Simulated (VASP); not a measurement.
# Co (Fd-3m) in VASP: further runs, part 2 of 2

VASP 6.6.1. The steps go on from the part before.

### 3 Single point, LDA (volume scaled by 0.88)

The input, INCAR:

```
PREC = Accurate
ENCUT = 520
EDIFF = 1E-6
ISMEAR = -1
SIGMA = 0.1
LREAL = F
LASPH = T
NELM = 60
ALGO = Normal
ISIF = 2
LWAVE = F
LCHARG = T
GGA = CA
LELF = T
LVHAR = T
NBANDS = 16
```

The input, KPOINTS:

```
Automatic mesh
0
Gamma
  13 13 13
```

The input, POSCAR:

```
Co
1.0
    0.0000000000      2.2969432808      2.2969432808
    2.2969432808      0.0000000000      2.2969432808
    2.2969432808      2.2969432808      0.0000000000
Co
2
Direct
    0.1250000000      0.1250000000      0.1250000000
    0.8750000000      0.8750000000      0.8750000000
```

Potentials or basis: VASP PAW LDA potentials, release 64 (Co).

Launch:

```console
cat potpaw_LDA.64/Co/POTCAR > POTCAR
mpirun -np 1 vasp_std > vasp.out
```

OUTCAR:

```text
PREC = Accurate
   ENCUT = 520
   EDIFF = 1E-6
   ISMEAR = -1
   LREAL = F
   LASPH = T
   NELM = 60
   ISIF = 2
   GGA = CA

 ion  position               nearest neighbor table
   1  0.125  0.125  0.125-   2 1.99   2 1.99   2 1.99   2 1.99
   2  0.875  0.875  0.875-   1 1.99   1 1.99   1 1.99   1 1.99

  LATTYP: Found a face centered cubic cell.
 ALAT       =     4.5938865616

  Lattice vectors:

 A1 = (   0.0000000000,   2.2969432808,   2.2969432808)
 A2 = (   2.2969432808,   0.0000000000,   2.2969432808)
 A3 = (   2.2969432808,   2.2969432808,   0.0000000000)

Analysis of symmetry for initial positions (statically):
=====================================================================
 Subroutine PRICEL returns:
 Original cell was already a primitive cell.

 Routine SETGRP: Setting up the symmetry group for a
 face centered cubic supercell.

 Subroutine GETGRP returns: Found 48 space group operations
 (whereof 12 operations were pure point group operations)
 out of a pool of 48 trial point group operations.

The static configuration has the point symmetry D_3d.
 The point group associated with its full space group is O_h .

Analysis of symmetry for dynamics (positions and initial velocities):
=====================================================================
 Subroutine PRICEL returns:
 Original cell was already a primitive cell.

 Routine SETGRP: Setting up the symmetry group for a
 face centered cubic supercell.

 Subroutine GETGRP returns: Found 48 space group operations
 (whereof 12 operations were pure point group operations)
 out of a pool of 48 trial point group operations.

The dynamic configuration has the point symmetry D_3d.
[... 106 lines left out ...]
   ISIF   =      2    stress and relaxation
   ISYM   =      2    0-nonsym 1-usesym 2-fastsym
   POTIM  = 0.5000    time-step for ionic-motion
   TEBEG  =    0.0;   TEEND  =   0.0 temperature during run
   PSTRESS=    0.0 pullay stress
   NELECT =      18.0000    total number of electrons
   NUPDOWN=      -1.0000    fix difference up-down
   EMIN   =  10.00;   EMAX   =-10.00  energy-range for DOS
   EFERMI =   0.00;   METHOD = LEGACY
   ISMEAR =    -1;   SIGMA  =   0.10  broadening in eV -4-tet -1-fermi 0-gaus
   EFERMI_NEDOS =   21; number of points for ismear=-14 and -15
   IALGO  =     38    algorithm
   IMIX   =      4    mixing-type and parameters
     AMIX     =   0.40;   BMIX     =  1.00
     AMIX_MAG =   1.60;   BMIX_MAG =  1.00
  volume/ion in A,a.u.               =      12.12        81.78
  Fermi-wavevector in a.u.,A,eV,Ry     =   1.482537  2.801588 29.904442  2.197914
  Thomas-Fermi vector in A             =   2.596310
   LORBIT       =      0    0 simple, 1 ext, 2 COOP (PROOUT), +10 PAW based schemes
   GGA     = CA    functional components
   LHFCALC =     F    Hartree Fock is set to
   AEXX    =    0.0000 exact exchange contribution
   IVDW    =     0    specifies the selected vdW correction
   LEPSILON=     F    determine dielectric tensor
   LRPA    =     F    only Hartree local field effects (RPA)
 non-spin polarized calculation
  energy-cutoff  :      520.00
  volume of cell :       24.24
 maximum number of plane-waves:       666
   NGX = 13   NGY = 13   NGZ = 13

 number of electron      17.9999988 magnetization

 Free energy of the ion-electron system (eV)
  ---------------------------------------------------
  ext. energy  EPLUGINS =         0.00000000
  ---------------------------------------------------
  free energy    TOTEN  =       -13.42895798 eV

  energy without entropy =      -13.32362700  energy(sigma->0) =      -13.37629249

 E-fermi :   8.6693     XC(G=0): -12.7827

 val. band max:        8.6662565343   @ k =  -0.3077   0.2308   0.0000
 cond. band min:       8.6789624070   @ k =  -0.2308   0.3077   0.0769
 fundamental gap:      0.0127058727
 Fermi energy:         8.6692771940

 k-point     1 :       0.0000    0.0000    0.0000
  band No.  band energies     occupation
      1       0.6379      2.00000
      2       4.6450      2.00000
      3       4.6450      2.00000
      4       5.0009      2.00000
      5       5.0009      2.00000
      6       5.0009      2.00000
[... 433 lines left out ...]
      3       4.9101      2.00000
      4       5.1095      2.00000
      5       5.2171      2.00000
      6       5.7136      2.00000
[... 8 lines left out ...]
     15      21.3318      0.00000
     16      26.8359      0.00000

 [... further k-points ...]
[... 5 lines left out ...]
  --------------------------------------------------------------------------------------
  -------------------------------------------------------------------------------------
  Total        3.6551329      3.6551329      3.6551329     -0.0000000      0.0000000     -0.0000000
  in kB      241.6200348    241.6200348    241.6200348     -0.0000000      0.0000000     -0.0000000
  external PRESSURE =     241.6200348 kB  Pullay stress =       0.0000000 kB

 VOLUME and BASIS-vectors are now :
 -----------------------------------------------------------------------------
  energy-cutoff  :      520.00
  volume of cell :       24.24
      direct lattice vectors                 reciprocal lattice vectors
     0.000000000  2.296943281  2.296943281    -0.217680604  0.217680604  0.217680604
     2.296943281  0.000000000  2.296943281     0.217680604 -0.217680604  0.217680604
     2.296943281  2.296943281  0.000000000     0.217680604  0.217680604 -0.217680604

 POSITION                                       TOTAL-FORCE (eV/Angst)
 -----------------------------------------------------------------------------------
      0.57424      0.57424      0.57424         0.000000      0.000000      0.000000
      4.01965      4.01965      4.01965        -0.000000     -0.000000     -0.000000
 -----------------------------------------------------------------------------------
    total drift:                                0.000000      0.000000      0.000000

  FREE ENERGIE OF THE ION-ELECTRON SYSTEM (eV)
  ---------------------------------------------------
  free  energy   TOTEN  =       -13.4289579753 eV

  energy  without entropy=      -13.3236270037  energy(sigma->0) =      -13.37629249
```

It took 26 s on 1 thread of AMD EPYC 7R43 (Zen 3), shared host; peak memory 0.11 GiB.

What came out:

```yaml
Free_energy: -13.4290 eV
Pressure: 24.2 GPa
Band_gap_on_the_k_mesh: zero (band 9 reaches 9.28 eV, above the bottom of band 10 at 8.17 eV)
```

Caveat: the run has no spin polarisation.

### 4 Single point, LDA (volume scaled by 0.92)

The input, INCAR:

```
SYSTEM = Co
  PREC = Accurate
  ENCUT = 520
  EDIFF = 1E-6
  ISMEAR = -1
  SIGMA = 0.1
  LREAL = .False.
  LASPH = .True.
  NELM = 80
  ALGO = Normal
  ISIF = 2
  LWAVE = .False.
  LCHARG = .False.
  NBANDS = 16
```

The input, KPOINTS:

```
regular mesh
0
Gamma
  13 13 13
  0 0 0
```

The input, POSCAR:

```
Co
1.0
    0.0000000000      2.3312310714      2.3312310714
    2.3312310714      0.0000000000      2.3312310714
    2.3312310714      2.3312310714      0.0000000000
Co
2
Direct
    0.1250000000      0.1250000000      0.1250000000
    0.8750000000      0.8750000000      0.8750000000
```

Launch:

```console
cat potpaw_LDA.64/Co/POTCAR > POTCAR
mpirun -np 1 vasp_std > vasp.out
```

It took 36 s on 1 thread of AMD EPYC 7R43 (Zen 3), shared host; peak memory 0.12 GiB.

The run converged. Its results:

```yaml
Free_energy: -13.5575 eV
Pressure: 13.6 GPa
Band_gap_on_the_k_mesh: zero (band 9 reaches 8.61 eV, above the bottom of band 10 at 7.56 eV)
```

Levels at points of the mesh, in eV from the Fermi level:
```tsv
k point	band 6	band 7	band 8	band 9	band 10	band 11	band 12	band 13
(0.00, 0.00, 0.00)	-3.48	-1.32	-1.32	-1.32	0.40	0.40	14.93	14.93
```

Caveat: the run has no spin polarisation.

### 5 Single point, LDA (volume scaled by 0.96)

The input, INCAR:

```
ALGO     = Normal         # electronic algorithm
EDIFF    = 1E-6           # SCF threshold, eV
ENCUT    = 520            # plane-wave cutoff, eV
GGA      = CA             # functional
ISIF     = 2              # what is computed and relaxed
ISMEAR   = -1             # smearing method
LASPH    = True           # aspherical terms in the spheres
LCHARG   = False          # write CHGCAR
LREAL    = False          # projectors in reciprocal space
LWAVE    = False          # write WAVECAR
NBANDS   = 16             # bands
NELM     = 100            # most SCF steps
PREC     = Accurate       # precision mode
SIGMA    = 0.1            # smearing width, eV
```

The input, KPOINTS:

```
k-points
0
Gamma
  13 13 13
```

The input, POSCAR:

```
Co
1.0
    0.0000000000      2.3645388725      2.3645388725
    2.3645388725      0.0000000000      2.3645388725
    2.3645388725      2.3645388725      0.0000000000
Co
2
Direct
    0.1250000000      0.1250000000      0.1250000000
    0.8750000000      0.8750000000      0.8750000000
```

Launch:

```console
cat potpaw_LDA.64/Co/POTCAR > POTCAR
mpirun -np 1 vasp_std > vasp.out
```

Wall time 38 s (1 thread of AMD EPYC 7R43 (Zen 3), shared host); peak memory 0.12 GiB.

Results (log left out):

* Free energy: -13.6207 eV
* Pressure: 5.1 GPa
* Band gap on the k mesh: zero (band 9 reaches 7.99 eV, above the bottom of band 10 at 7.02 eV)

Levels at points of the mesh, in eV from the Fermi level:
```csv
k point,band 6,band 7,band 8,band 9,band 10,band 11,band 12,band 13
"(0.00, 0.00, 0.00)",-3.30,-1.24,-1.24,-1.24,0.37,0.37,14.49,14.49
```

Caveat: the run has no spin polarisation. Spin polarisation is off, so any magnetic state and its effect on volume and gap are missing.

### 6 Summary

```tsv
cell	k mesh	gap on the mesh (eV)	pressure (GPa)
a = 3.390 Å, angles 60.0°, 2 atoms	11 × 11 × 11	none	-1.7
a = 3.248 Å, angles 60.0°, 2 atoms	13 × 13 × 13	none	24.2
a = 3.297 Å, angles 60.0°, 2 atoms	13 × 13 × 13	none	13.6
a = 3.344 Å, angles 60.0°, 2 atoms	13 × 13 × 13	none	5.1
```

Alike in all rows: task single point; level LDA; potentials or basis VASP PAW LDA potentials, release 64 (Co); no spin polarisation; cutoff (eV) 520; smearing fermi-dirac 0.1 eV.

Caveats: the run has no spin polarisation.

Total energies depend on the potentials used, so only differences within one code and one set of settings carry meaning.
